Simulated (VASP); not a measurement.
# Hf (Fm-3m) in VASP: notebook

Runs on Hf. Level: LDA. Tasks: relaxation of cell and atoms.

All numbers are computed with VASP 6.6.1; they aren't measurements. Logs are shortened: lines on timing, memory, paths and dates and some standing lists are left out, and cuts for length are marked.

## Step 1: The cell of the first run

The structure is cubic, space group Fm-3m (No. 225). The conventional cell has a = 4.355 Å, b = 4.355 Å, c = 4.355 Å, α = 90.00°, β = 90.00°, γ = 90.00°. Hf (site symmetry m-3m) has 12 Hf at 3.08 Å within 4.1 Å.

This isn't the form of Hf at room conditions, which is hcp.

## Step 2: Relaxation of cell and atoms, LDA

INCAR

```
ALGO = Normal
EDIFF = 1E-7
EDIFFG = -0.001
ENCUT = 500
GGA_COMPAT = False
IBRION = 2
ISIF = 3
ISMEAR = -1
LASPH = True
LCHARG = False
LREAL = False
LWAVE = False
NELM = 120
NELMIN = 4
NSW = 80
PREC = Accurate
SIGMA = 0.15
```

KPOINTS

```
k-points
0
Gamma
  12 12 12
```

POSCAR

```
Hf
1.0
    0.0000000000      2.1774274017      2.1774274017
    2.1774274017      0.0000000000      2.1774274017
    2.1774274017      2.1774274017      0.0000000000
Hf
1
Direct
    0.0000000000      0.0000000000      0.0000000000
```

Potentials or basis: VASP PAW LDA potentials, release 64 (Hf_pv).

The run is started by

```sh
$ cat potpaw_LDA.64/Hf_pv/POTCAR > POTCAR
$ mpirun -np 1 vasp_std > vasp.out
```

OUTCAR:

```text
EDIFF = 1E-7
   EDIFFG = -0.001
   ENCUT = 500
   IBRION = 2
   ISIF = 3
   ISMEAR = -1
   LASPH = True
   LREAL = False
   NELM = 120
   NELMIN = 4
   NSW = 80
   PREC = Accurate

 ion  position               nearest neighbor table
   1  0.000  0.000  0.000-

  LATTYP: Found a face centered cubic cell.
 ALAT       =     4.3548548034

  Lattice vectors:

 A1 = (   0.0000000000,   2.1774274017,   2.1774274017)
 A2 = (   2.1774274017,   0.0000000000,   2.1774274017)
 A3 = (   2.1774274017,   2.1774274017,   0.0000000000)

Analysis of symmetry for initial positions (statically):
=====================================================================
 Subroutine PRICEL returns:
 Original cell was already a primitive cell.

 Routine SETGRP: Setting up the symmetry group for a
 face centered cubic supercell.

 Subroutine GETGRP returns: Found 48 space group operations
 (whereof 48 operations were pure point group operations)
 out of a pool of 48 trial point group operations.

The static configuration has the point symmetry O_h .

Analysis of symmetry for dynamics (positions and initial velocities):
=====================================================================
 Subroutine PRICEL returns:
 Original cell was already a primitive cell.

 Routine SETGRP: Setting up the symmetry group for a
 face centered cubic supercell.

 Subroutine GETGRP returns: Found 48 space group operations
 (whereof 48 operations were pure point group operations)
 out of a pool of 48 trial point group operations.

The dynamic configuration has the point symmetry O_h .

 Subroutine INISYM returns: Found 48 space group operations
 (whereof 48 operations are pure point group operations),
 and found     1 'primitive' translations

----------------------------------------------------------------------------------------

                                     Primitive cell

  volume of cell :      20.6472

  direct lattice vectors                    reciprocal lattice vectors
     0.000000000  2.177427402  2.177427402    -0.229628781  0.229628781  0.229628781
     2.177427402  0.000000000  2.177427402     0.229628781 -0.229628781  0.229628781
     2.177427402  2.177427402  0.000000000     0.229628781  0.229628781 -0.229628781

  length of vectors
     3.079347363  3.079347363  3.079347363     0.397728716  0.397728716  0.397728716

  position of ions in fractional coordinates (direct lattice)
     0.000000000  0.000000000  0.000000000

  ion indices of the primitive-cell ions
   primitive index   ion index
                 1           1

----------------------------------------------------------------------------------------

 KPOINTS: k-points

Automatic generation of k-mesh.
 Grid dimensions read from file:
 generate k-points for:   12   12   12

 Generating k-lattice:

  Cartesian coordinates                     Fractional coordinates (reciprocal lattice)
    -0.019135732  0.019135732  0.019135732     0.083333333  0.000000000  0.000000000
     0.019135732 -0.019135732  0.019135732     0.000000000  0.083333333  0.000000000
     0.019135732  0.019135732 -0.019135732     0.000000000  0.000000000  0.083333333

  Length of vectors
     0.033144060  0.033144060  0.033144060

  Shift w.r.t. Gamma in fractional coordinates (k-lattice)
     0.000000000  0.000000000  0.000000000

 Subroutine IBZKPT returns following result:
 ===========================================

 Found     72 irreducible k-points:

 Following reciprocal coordinates:
            Coordinates               Weight
  0.000000  0.000000  0.000000      1.000000
  0.083333  0.000000  0.000000      8.000000
  0.166667  0.000000  0.000000      8.000000
  0.250000  0.000000  0.000000      8.000000
  0.333333  0.000000  0.000000      8.000000
  0.416667  0.000000  0.000000      8.000000
[... 16 lines left out ...]
  0.500000  0.166667  0.000000     24.000000
 -0.416667  0.166667  0.000000     24.000000
 [... further k-points ...]
   k-points           NKPTS =     72   k-points in BZ     NKDIM =     72   number of bands    NBANDS=      9
   number of dos      NEDOS =    301   number of ions     NIONS =      1
   total plane-waves  NPLWV =  13824
   dimension x,y,z NGX =    24 NGY =   24 NGZ =   24
   dimension x,y,z NGXF=    48 NGYF=   48 NGZF=   48
   ions per type =               1
   NGX,Y,Z   is equivalent  to a cutoff of  12.96, 12.96, 12.96 a.u.
   NGXF,Y,Z  is equivalent  to a cutoff of  25.91, 25.91, 25.91 a.u.
 SYSTEM =  unknown system
   PREC   = accura    normal or accurate (medium, high low for compatibility)
   ISTART =      0    job   : 0-new  1-cont  2-samecut
   ICHARG =      2    charge: 1-file 2-atom 10-const
   ISPIN  =      1    spin polarized calculation?
   LNONCOLLINEAR =      F non collinear calculations
   LSORBIT =      F    spin-orbit coupling
   LASPH  =      T    aspherical Exc in radial PAW
   ENCUT  =  500.0 eV  36.75 Ry    6.06 a.u.   5.61  5.61  5.61*2*pi/ulx,y,z
   NELM   =    120;   NELMIN=  4; NELMDL= -5     # of ELM steps
   EDIFF  = 0.1E-06   stopping-criterion for ELM
   LREAL  =      F    real-space projection
   EDIFFG = -.1E-02   stopping-criterion for IOM
   NSW    =     80    number of steps for IOM
   IBRION =      2    ionic relax: 0-MD 1-quasi-New 2-CG
   NFREE  =      1    steps in history (QN), initial steepest desc. (CG)
   ISIF   =      3    stress and relaxation
   ISYM   =      2    0-nonsym 1-usesym 2-fastsym
   POTIM  = 0.5000    time-step for ionic-motion
   TEBEG  =    0.0;   TEEND  =   0.0 temperature during run
   PSTRESS=    0.0 pullay stress
   NELECT =      10.0000    total number of electrons
   NUPDOWN=      -1.0000    fix difference up-down
   EMIN   =  10.00;   EMAX   =-10.00  energy-range for DOS
   EFERMI =   0.00;   METHOD = LEGACY
   ISMEAR =    -1;   SIGMA  =   0.15  broadening in eV -4-tet -1-fermi 0-gaus
   EFERMI_NEDOS =   21; number of points for ismear=-14 and -15
   IALGO  =     38    algorithm
   IMIX   =      4    mixing-type and parameters
     AMIX     =   0.40;   BMIX     =  1.00
     AMIX_MAG =   1.60;   BMIX_MAG =  1.00
  volume/ion in A,a.u.               =      20.65       139.33
  Fermi-wavevector in a.u.,A,eV,Ry     =   1.285645  2.429517 22.488848  1.652884
  Thomas-Fermi vector in A             =   2.417767
   LORBIT       =      0    0 simple, 1 ext, 2 COOP (PROOUT), +10 PAW based schemes
   GGA     = CA    functional components
   LHFCALC =     F    Hartree Fock is set to
   AEXX    =    0.0000 exact exchange contribution
   IVDW    =     0    specifies the selected vdW correction
   LEPSILON=     F    determine dielectric tensor
   LRPA    =     F    only Hartree local field effects (RPA)
 conjugate gradient relaxation of ions
 non-spin polarized calculation
  energy-cutoff  :      500.00
  volume of cell :       20.65
 maximum number of plane-waves:       544
   NGX = 11   NGY = 11   NGZ = 11

--------------------------------------- Ionic step        1  -------------------------------------------

 number of electron      10.0000001 magnetization

 Free energy of the ion-electron system (eV)
  ---------------------------------------------------
  ext. energy  EPLUGINS =         0.00000000
  ---------------------------------------------------
  free energy    TOTEN  =       -10.68236654 eV

  energy without entropy =      -10.58555575  energy(sigma->0) =      -10.63396115

------------------------ aborting loop because EDIFF is reached ----------------------------------------

  FORCE on cell =-STRESS in cart. coord.  units (eV):
  Direction    XX          YY          ZZ          XY          YZ          ZX
  --------------------------------------------------------------------------------------
  -------------------------------------------------------------------------------------
  Total        0.1098821      0.1098821      0.1098821      0.0000000      0.0000000     -0.0000000
  in kB        8.5266079      8.5266079      8.5266079      0.0000000      0.0000000     -0.0000000
  external PRESSURE =       8.5266079 kB  Pullay stress =       0.0000000 kB

 VOLUME and BASIS-vectors are now :
 -----------------------------------------------------------------------------
  energy-cutoff  :      500.00
  volume of cell :       20.65
      direct lattice vectors                 reciprocal lattice vectors
     0.000000000  2.177427402  2.177427402    -0.229628781  0.229628781  0.229628781
     2.177427402  0.000000000  2.177427402     0.229628781 -0.229628781  0.229628781
     2.177427402  2.177427402  0.000000000     0.229628781  0.229628781 -0.229628781
[... 36 lines left out ...]
 POSITION                                       TOTAL-FORCE (eV/Angst)
 -----------------------------------------------------------------------------------
      2.18897      2.18897      4.37794        -0.000000     -0.000000     -0.000000
 -----------------------------------------------------------------------------------
    total drift:                               -0.000000     -0.000000     -0.000000

  FREE ENERGIE OF THE ION-ELECTRON SYSTEM (eV)
  ---------------------------------------------------
  free  energy   TOTEN  =       -10.6822495764 eV

  energy  without entropy=      -10.5829030678  energy(sigma->0) =      -10.63257632

--------------------------------------- Ionic step        3  -------------------------------------------

 number of electron      10.0000001 magnetization

 Free energy of the ion-electron system (eV)
  ---------------------------------------------------
  ext. energy  EPLUGINS =         0.00000000
  ---------------------------------------------------
  free energy    TOTEN  =       -10.68277456 eV

  energy without entropy =      -10.58476250  energy(sigma->0) =      -10.63376853

 E-fermi :   5.1513     XC(G=0): -11.8061

 val. band max:        5.1494458367   @ k =   0.2500   0.1667   0.0833
 cond. band min:       5.1642524357   @ k =  -0.3333   0.3333   0.1667
 fundamental gap:      0.0148065990
 Fermi energy:         5.1513133104

 k-point     1 :       0.0000    0.0000    0.0000
  band No.  band energies     occupation
      1     -24.4516      2.00000
      2     -24.4516      2.00000
      3     -24.4516      2.00000
      4      -2.2451      2.00000
      5       6.4971      0.00025
      6       6.4971      0.00025
      7       6.4971      0.00025
      8       9.5190      0.00000
      9       9.5190      0.00000

 k-point     2 :       0.0833    0.0000    0.0000
  band No.  band energies     occupation
      1     -24.5282      2.00000
      2     -24.4610      2.00000
      3     -24.4610      2.00000
      4      -1.9797      2.00000
      5       6.2408      0.00140
      6       6.6217      0.00011
      7       6.6217      0.00011
      8       9.3818      0.00000
      9       9.3818      0.00000
[... 253 lines left out ...]
 k-point    24 :      -0.4167    0.1667    0.0000
  band No.  band energies     occupation
      1     -25.4117      2.00000
      2     -24.7872      2.00000
      3     -24.6294      2.00000
      4       2.2023      2.00000
      5       4.7517      1.86974
      6       5.9153      0.01220
      7       7.0303      0.00001
      8      11.2448      0.00000
      9      12.8126      0.00000

 [... further k-points ...]

------------------------ aborting loop because EDIFF is reached ----------------------------------------

  FORCE on cell =-STRESS in cart. coord.  units (eV):
  Direction    XX          YY          ZZ          XY          YZ          ZX
  --------------------------------------------------------------------------------------
  -------------------------------------------------------------------------------------
  Total       -0.0000561     -0.0000561     -0.0000561      0.0000000     -0.0000000      0.0000000
  in kB       -0.0043206     -0.0043206     -0.0043206      0.0000000     -0.0000000      0.0000000
  external PRESSURE =      -0.0043206 kB  Pullay stress =       0.0000000 kB

 VOLUME and BASIS-vectors are now :
 -----------------------------------------------------------------------------
  energy-cutoff  :      500.00
  volume of cell :       20.80
      direct lattice vectors                 reciprocal lattice vectors
     0.000000000  2.182843659  2.182843659    -0.229059007  0.229059007  0.229059007
     2.182843659  0.000000000  2.182843659     0.229059007 -0.229059007  0.229059007
     2.182843659  2.182843659  0.000000000     0.229059007  0.229059007 -0.229059007

 POSITION                                       TOTAL-FORCE (eV/Angst)
 -----------------------------------------------------------------------------------
      0.00000      0.00000      0.00000         0.000000     -0.000000      0.000000
 -----------------------------------------------------------------------------------
    total drift:                               -0.000000      0.000000     -0.000000

  FREE ENERGIE OF THE ION-ELECTRON SYSTEM (eV)
  ---------------------------------------------------
  free  energy   TOTEN  =       -10.6827745615 eV

  energy  without entropy=      -10.5847625009  energy(sigma->0) =      -10.63376853

 reached required accuracy - stopping structural energy minimisation
```

Wall time 34 s (1 thread of Intel Xeon 8259CL, shared host); peak memory 0.14 GiB.

Results:

```
Free energy                           : -10.6828 eV
Relaxed volume                        : 20.80 Å³/atom
Relaxed cell                          : a = 3.087 Å, b = 3.087 Å, c = 3.087 Å, α = 60.00°, β = 60.00°, γ = 60.00°
Space group after relaxing (to 0.1 Å) : Fm-3m (No. 225)
Energy gained by relaxing             : 0.4 meV/atom
Ionic steps                           : 3
Pressure after relaxing               : 0.0 GPa
Band gap on the k mesh                : zero (bands 5 and 6 overlap by 1.75 eV)
```

Step by step:
| step | energy change (eV) | largest force (eV/Å) | pressure (GPa) | volume (Å³) |
| --- | --- | --- | --- | --- |
| 1 | 0.0000 | 0.0000 | 0.85 | 20.65 |
| 2 | 0.0001 | 0.0000 | -0.95 | 20.98 |
| 3 | -0.0004 | 0.0000 | 0.00 | 20.80 |

Final structure:
```
Hf
1.0
     0.00000    2.18284    2.18284
     2.18284    0.00000    2.18284
     2.18284    2.18284    0.00000
Hf
1
Direct
  0.00000 0.00000 0.00000
```

Caveat: spin-orbit coupling is left out, which moves the levels of the heavy elements.

## Step 3: Relaxation of cell and atoms, LDA

This run uses another cell than the first one, of 22.34 Å³/atom.

INCAR

```
SYSTEM = Hf
  ALGO = Normal
  EDIFF = 1E-7
  EDIFFG = -0.002
  ENCUT = 500
  GGA = CA
  GGA_COMPAT = .FALSE.
  IBRION = 2
  ISIF = 3
  ISMEAR = 0
  LASPH = .TRUE.
  LCHARG = .FALSE.
  LREAL = .FALSE.
  LWAVE = .FALSE.
  NELM = 120
  NELMIN = 4
  NSW = 100
  PREC = Accurate
  SIGMA = 0.1
```

KPOINTS

```
k-points
0
G
  12 12 12
  0 0 0
```

POSCAR

```
Hf
1.0
    0.0000000000      2.2352673600      2.2352673600
    2.2352673600      0.0000000000      2.2352673600
    2.2352673600      2.2352673600      0.0000000000
Hf
1
Direct
    0.0000000000      0.0000000000      0.0000000000
```

Potentials or basis: VASP PAW LDA potentials, release 64 (Hf_pv).

The run is started by

```sh
$ cat potpaw_LDA.64/Hf_pv/POTCAR > POTCAR
$ mpirun -np 1 vasp_std > vasp.out
```

Run time: 47 s. Hardware: 1 thread of Intel Xeon 8259CL, shared host; peak memory 0.15 GiB.

The run converged. Its results:

| Property | Result |
| --- | --- |
| Free energy | -10.6386 eV |
| Relaxed volume | 20.65 Å³/atom |
| Relaxed cell | a = 3.079 Å, b = 3.079 Å, c = 3.079 Å, α = 60.00°, β = 60.00°, γ = 60.00° |
| Space group after relaxing (to 0.1 Å) | Fm-3m (No. 225) |
| Energy gained by relaxing | 43.4 meV/atom |
| Ionic steps | 5 |
| Pressure after relaxing | 0.0 GPa |
| Band gap on the k mesh | zero (bands 5 and 6 overlap by 1.75 eV) |

Step by step:
```csv
step,energy change (eV),largest force (eV/Å),pressure (GPa),volume (Å³)
1,0.0000,0.0000,-7.77,22.34
2,0.0082,0.0000,10.90,19.02
3,-0.0434,0.0000,-0.14,20.67
4,-0.0434,0.0000,0.03,20.63
5,-0.0434,0.0000,-0.01,20.65
```

Final structure:
```cif
data_structure
_symmetry_space_group_name_H-M 'P 1'
_symmetry_Int_Tables_number 1
_cell_length_a 3.0792
_cell_length_b 3.0792
_cell_length_c 3.0792
_cell_angle_alpha 60.000
_cell_angle_beta 60.000
_cell_angle_gamma 60.000
_cell_volume 20.65
loop_
_atom_site_label
_atom_site_type_symbol
_atom_site_fract_x
_atom_site_fract_y
_atom_site_fract_z
_atom_site_occupancy
Hf1 Hf 0.00000 0.00000 0.00000 1
```

Levels at points of the mesh, in eV from the Fermi level:
```csv
k point,band 3,band 4,band 5,band 6,band 7,band 8
"(0.00, 0.00, 0.00)",-29.59,-7.43,1.33,1.33,1.33,4.39
"(0.50, 0.00, 0.00)",-29.73,-3.90,1.01,1.08,1.08,6.77
"(0.50, 0.50, 0.00)",-29.98,-3.63,-2.49,3.10,6.77,7.48
```

Caveat: spin-orbit coupling is left out, which moves the levels of the heavy elements.

The gap in the log of VASP goes by the Fermi energy; the results here count the filled bands.